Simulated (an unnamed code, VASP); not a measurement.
# One calculation of Ni, two programs

```
CELL_PARAMETERS angstrom
-1.24541 1.24541 1.76042
1.24541 -1.24541 1.76042
1.24541 1.24541 -1.76042
ATOMIC_POSITIONS crystal
Ni 0.50000 0.50000 0.00000
```

Alike in both runs: task relaxation of cell and atoms; functional PBE; k mesh 24 × 24 × 24; occupations gaussian, width 0.1 eV; collinear spin.

```csv
,VASP,unnamed code
version,VASP 6.6.1,unnamed code
potentials or method,"VASP PAW PBE potentials, release 64 (Ni)","scalar-relativistic, plane waves, PAW"
plane-wave cutoff (eV),600,420
valence electrons in the cell,10,18
```

VASP gave:

```
gap on the k mesh at the Fermi level, each at its own relaxed structure (eV)  : none
net moment per atom (μB)                                                      : 0.64
size of the moment on the site where the two differ most (μB)                 : 0.65
relaxed volume (Å³/atom)                                                      : 10.89
relaxed length of the cell vector where the two differ most in proportion (Å) : 2.487
```

Question: Which values does the unnamed code return?

Answer: gap on the k mesh at the Fermi level, each at its own relaxed structure (eV): none; net moment per atom (μB): 0.65; size of the moment on the site where the two differ most (μB): 0.69; relaxed volume (Å³/atom): 10.90; relaxed length of the cell vector where the two differ most in proportion (Å): 2.488.

Site moments also hang on the region over which each program counts them. A gap of «none» marks a metal or a gap that the smearing closes. VASP's potentials hold 10 valence electrons a cell and the unnamed code's 18, so a difference there can come from the potentials and not from the codes. The unnamed code's warnings: structure snapped to symmetry.
